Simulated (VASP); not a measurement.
# NbC2 (P-6m2) in VASP: single point with PBE

Aim: the single point of NbC2 with PBE.

Program: VASP 6.6.1. These are calculated values, not measurements. Logs are shortened: lines on timing, memory, paths and dates and some standing lists are left out, and cuts for length are marked.

### 1 The cell of the first run

The structure is hexagonal, space group P-6m2 (No. 187). The conventional cell has a = 3.179 Å, b = 3.179 Å, c = 3.913 Å, α = 90.00°, β = 90.00°, γ = 120.00°. Nb (site symmetry -6m2) has 6 C at 2.25 Å within 3.0 Å. Within 1.8 Å of C (site symmetry 3m) lie 1 C at 1.32 Å.

The cell was generated, and may not be a known phase.

### 2 Single point, PBE

INCAR reads:

```
SYSTEM = NbC2
PREC = Accurate
ENCUT = 600
EDIFF = 1E-6
ISMEAR = 0
SIGMA = 0.2
LREAL = .False.
LASPH = .True.
NELM = 120
ALGO = Normal
ISIF = 2
LWAVE = .False.
LCHARG = .True.
GGA = PE
LELF = .True.
LVHAR = .True.
NBANDS = 18
GGA_COMPAT = .False.
```

KPOINTS reads:

```
regular mesh
0
Gamma
  7 7 4
  0 0 0
```

POSCAR reads:

```
NbC2
1.0
    3.1785924843      0.0000000000      0.0000000000
   -1.5892962422      2.7527418397      0.0000000000
    0.0000000000      0.0000000000      3.9134117940
Nb C
1 2
Direct
    0.0000000000      0.0000000000      0.0000000000
    0.3333333333      0.6666666667      0.3307150694
    0.3333333333      0.6666666667      0.6692849306
```

Potentials or basis: VASP PAW PBE potentials, release 64 (Nb_sv, C).

Run with:

```sh
cat potpaw_PBE.64/Nb_sv/POTCAR potpaw_PBE.64/C/POTCAR > POTCAR
mpirun -np 1 vasp_std > vasp.out
```

OUTCAR:

```text
SYSTEM = NbC2
   PREC = Accurate
   ENCUT = 600
   EDIFF = 1E-6
   ISMEAR = 0
   LREAL = .False.
   LASPH = .True.
   NELM = 120
   ISIF = 2
   GGA = PE

 ion  position               nearest neighbor table
   1  0.000  0.000  0.000-   2 2.25   3 2.25   2 2.25   3 2.25   2 2.25   3 2.25
   2  0.333  0.667  0.331-   3 1.32   1 2.25   1 2.25   1 2.25
   3  0.333  0.667  0.669-   2 1.32   1 2.25   1 2.25   1 2.25

  LATTYP: Found a hexagonal cell.
 ALAT       =     3.1785924843
 C/A-ratio  =     1.2311775773

  Lattice vectors:

 A1 = (   3.1785924843,   0.0000000000,   0.0000000000)
 A2 = (  -1.5892962422,   2.7527418397,   0.0000000000)
 A3 = (   0.0000000000,   0.0000000000,   3.9134117940)

Analysis of symmetry for initial positions (statically):
=====================================================================
 Subroutine PRICEL returns:
 Original cell was already a primitive cell.

 Routine SETGRP: Setting up the symmetry group for a
 hexagonal supercell.

 Subroutine GETGRP returns: Found 12 space group operations
 (whereof 12 operations were pure point group operations)
 out of a pool of 24 trial point group operations.

The static configuration has the point symmetry D_3h.

Analysis of symmetry for dynamics (positions and initial velocities):
=====================================================================
 Subroutine PRICEL returns:
 Original cell was already a primitive cell.

 Routine SETGRP: Setting up the symmetry group for a
 hexagonal supercell.

 Subroutine GETGRP returns: Found 12 space group operations
 (whereof 12 operations were pure point group operations)
 out of a pool of 24 trial point group operations.

The dynamic configuration has the point symmetry D_3h.

 Subroutine INISYM returns: Found 12 space group operations
 (whereof 12 operations are pure point group operations),
 and found     1 'primitive' translations

----------------------------------------------------------------------------------------

                                     Primitive cell

  volume of cell :      34.2417

  direct lattice vectors                    reciprocal lattice vectors
     3.178592484  0.000000000  0.000000000     0.314604658  0.181637084  0.000000000
    -1.589296242  2.752741840  0.000000000     0.000000000  0.363274167  0.000000000
     0.000000000  0.000000000  3.913411794     0.000000000  0.000000000  0.255531504

  length of vectors
     3.178592484  3.178592484  3.913411794     0.363274167  0.363274167  0.255531504
[... 82 lines left out ...]
   EDIFF  = 0.1E-05   stopping-criterion for ELM
   LREAL  =      F    real-space projection
   EDIFFG = 0.1E-04   stopping-criterion for IOM
   NSW    =      0    number of steps for IOM
   IBRION =     -1    ionic relax: 0-MD 1-quasi-New 2-CG
   NFREE  =      0    steps in history (QN), initial steepest desc. (CG)
   ISIF   =      2    stress and relaxation
   ISYM   =      2    0-nonsym 1-usesym 2-fastsym
   POTIM  = 0.5000    time-step for ionic-motion
   TEBEG  =    0.0;   TEEND  =   0.0 temperature during run
   PSTRESS=    0.0 pullay stress
   NELECT =      21.0000    total number of electrons
   NUPDOWN=      -1.0000    fix difference up-down
   EMIN   =  10.00;   EMAX   =-10.00  energy-range for DOS
   EFERMI =   0.00;   METHOD = LEGACY
   ISMEAR =     0;   SIGMA  =   0.20  broadening in eV -4-tet -1-fermi 0-gaus
   EFERMI_NEDOS =   21; number of points for ismear=-14 and -15
   IALGO  =     38    algorithm
   IMIX   =      4    mixing-type and parameters
     AMIX     =   0.40;   BMIX     =  1.00
     AMIX_MAG =   1.60;   BMIX_MAG =  1.00
  volume/ion in A,a.u.               =      11.41        77.02
  Fermi-wavevector in a.u.,A,eV,Ry     =   1.390900  2.628420 26.321877  1.934603
  Thomas-Fermi vector in A             =   2.514791
   LORBIT       =      0    0 simple, 1 ext, 2 COOP (PROOUT), +10 PAW based schemes
   GGA     = PE    functional components
   LHFCALC =     F    Hartree Fock is set to
   AEXX    =    0.0000 exact exchange contribution
   IVDW    =     0    specifies the selected vdW correction
   LEPSILON=     F    determine dielectric tensor
   LRPA    =     F    only Hartree local field effects (RPA)
 non-spin polarized calculation
 Gauss-broadening in eV      SIGMA  =   0.20
  energy-cutoff  :      600.00
  volume of cell :       34.24
 maximum number of plane-waves:      1162
 NGX is ok and might be reduce to    28

 number of electron      20.9999999 magnetization

 Free energy of the ion-electron system (eV)
  ---------------------------------------------------
  ext. energy  EPLUGINS =         0.00000000
  ---------------------------------------------------
  free energy    TOTEN  =       -27.45788621 eV

  energy without entropy =      -27.43182666  energy(sigma->0) =      -27.44485644

 E-fermi :   8.5812     XC(G=0): -11.8874

 val. band max:        8.5316584260   @ k =   0.0000   0.0000   0.5000
 cond. band min:       8.5814852402   @ k =   0.1429   0.0000   0.0000
 fundamental gap:      0.0498268142
 Fermi energy:         8.5812403968

 k-point     1 :       0.0000    0.0000    0.0000
  band No.  band energies     occupation
      1     -46.5367      2.00000
      2     -22.8008      2.00000
      3     -22.2654      2.00000
      4     -22.2654      2.00000
      5      -6.7194      2.00000
      6       1.4246      2.00000
[... 481 lines left out ...]
      5      -5.4510      2.00000
      6       0.5197      2.00000
[... 10 lines left out ...]
     17      19.0730      0.00000
     18      20.2370      0.00000

------------------------ aborting loop because EDIFF is reached ----------------------------------------

  FORCE on cell =-STRESS in cart. coord.  units (eV):
  Direction    XX          YY          ZZ          XY          YZ          ZX
  --------------------------------------------------------------------------------------
  -------------------------------------------------------------------------------------
  Total       -0.1683682     -0.1683682      0.0089361      0.0000000     -0.0000000      0.0000000
  in kB       -7.8779775     -7.8779775      0.4181217      0.0000000     -0.0000000      0.0000000
  external PRESSURE =      -5.1126111 kB  Pullay stress =       0.0000000 kB

 VOLUME and BASIS-vectors are now :
 -----------------------------------------------------------------------------
  energy-cutoff  :      600.00
  volume of cell :       34.24
      direct lattice vectors                 reciprocal lattice vectors
     3.178592484  0.000000000  0.000000000     0.314604658  0.181637084  0.000000000
    -1.589296242  2.752741840  0.000000000     0.000000000  0.363274167  0.000000000
     0.000000000  0.000000000  3.913411794     0.000000000  0.000000000  0.255531504

 POSITION                                       TOTAL-FORCE (eV/Angst)
 -----------------------------------------------------------------------------------
      0.00000      0.00000      0.00000        -0.000000     -0.000000     -0.000000
     -0.00000      1.83516      1.29422         0.000000      0.000000     -0.046720
     -0.00000      1.83516      2.61919         0.000000      0.000000      0.046720
 -----------------------------------------------------------------------------------
    total drift:                                0.000000     -0.000000     -0.000000

  FREE ENERGIE OF THE ION-ELECTRON SYSTEM (eV)
  ---------------------------------------------------
  free  energy   TOTEN  =       -27.4578862088 eV

  energy  without entropy=      -27.4318266616  energy(sigma->0) =      -27.44485644
```

OSZICAR:

```text
N       E                     dE             d eps       ncg     rms          rms(c)
DAV:   1     0.178375111629E+03    0.17838E+03   -0.11923E+04   864   0.126E+03
DAV:   2    -0.217261463682E+02   -0.20010E+03   -0.19440E+03  1012   0.407E+02
DAV:   3    -0.320229598383E+02   -0.10297E+02   -0.10011E+02  1384   0.809E+01
DAV:   4    -0.323499658704E+02   -0.32701E+00   -0.32585E+00  1168   0.125E+01
DAV:   5    -0.323659138440E+02   -0.15948E-01   -0.15941E-01  1376   0.264E+00    0.134E+01
DAV:   6    -0.280084874414E+02    0.43574E+01   -0.39663E+01  1316   0.329E+01    0.515E+00
DAV:   7    -0.274909973644E+02    0.51749E+00   -0.30584E+00  1194   0.129E+01    0.305E+00
DAV:   8    -0.274567932837E+02    0.34204E-01   -0.22935E-01   974   0.321E+00    0.692E-01
DAV:   9    -0.274574889683E+02   -0.69568E-03   -0.14381E-02  1376   0.105E+00    0.248E-01
DAV:  10    -0.274578473343E+02   -0.35837E-03   -0.18631E-03  1098   0.362E-01    0.583E-02
DAV:  11    -0.274578755293E+02   -0.28195E-04   -0.97231E-05  1166   0.874E-02    0.296E-02
DAV:  12    -0.274578861161E+02   -0.10587E-04   -0.16174E-05  1056   0.410E-02    0.556E-03
DAV:  13    -0.274578862088E+02   -0.92784E-07   -0.85924E-07   742   0.720E-03
   1 F= -.27457886E+02 E0= -.27444856E+02  d E =-.260595E-01
```

stdout:

```text
POSCAR found type information on POSCAR NbC
 POSCAR found :  2 types and       3 ions
 scaLAPACK will be used
 LDA part: xc-table for (Slater+PW92), standard interpolation
 POSCAR, INCAR and KPOINTS ok, starting setup
 FFT: planning ... GRIDC
 FFT: planning ... GRID_SOFT
 FFT: planning ... GRID
 WAVECAR not read
 entering main loop
```

Wall time 23 s (1 thread of Intel Xeon 8481C, shared host); peak memory 0.17 GiB.

What came out:

```
Free energy            : -27.4579 eV
Pressure               : -0.5 GPa
Largest force          : 0.047 eV/Å
Band gap on the k mesh : zero (an odd number of electrons rules out a gap without spin polarisation)
```

Forces in eV/Å, atoms in the order of the input:
```
Nb   0.000  0.000  0.000
C    0.000  0.000 -0.047
C    0.000  0.000  0.047
```

Caveat: the k points lie up to 0.40 Å⁻¹ apart, too coarse for converged energies and pressures of a metal; an odd number of electrons without spin polarisation forces a metal; a magnetic or distorted state may lie lower.

The gap in the log of VASP goes by the Fermi energy; the results here count the filled bands.